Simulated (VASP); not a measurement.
**I: single point with PBE**

I:

```
I
1.0
    -3.50691    3.50691    1.42856
     3.50691   -3.50691    1.42856
     3.50691    3.50691   -1.42856
I
2
Cartesian
  0.0000 -1.7535 -0.3571
  0.0000 1.7535 0.3571
```

```json
{
 "Program": "VASP 6.6.1",
 "Task": "single point",
 "Functional": "PBE",
 "Potentials or basis": "VASP PAW PBE potentials, release 64 (I)",
 "Cutoff": "500 eV",
 "k mesh": "13 × 13 × 13",
 "Occupations": "fermi-dirac, width 0.05 eV",
 "Spin": "no spin polarisation",
 "Dipole correction": "no",
 "Further INCAR settings": "ALGO = Normal; EDIFF = 1e-06; NBANDS = 14"
}
```

The pressure is 7.8 GPa. The band gap on the k mesh is zero (bands 7 and 8 overlap by 5.29 eV).

Stress tensor (GPa, compression positive):
```
7.91 0.00 0.00
0.00 7.91 0.00
0.00 0.00 7.68
```

Levels at points of the mesh, in eV from the Fermi level:
```csv
k point,band 4,band 5,band 6,band 7,band 8,band 9
"(0.00, 0.00, 0.00)",-4.48,-1.31,-1.31,3.18,3.61,3.62
```

It took 6.9 min on 1 thread of Intel Xeon 8481C, with other jobs on the host, peak memory 0.33 GiB.

Caveat: the cell stands under pressure; spin-orbit coupling is left out, which moves the levels of the heavy elements.
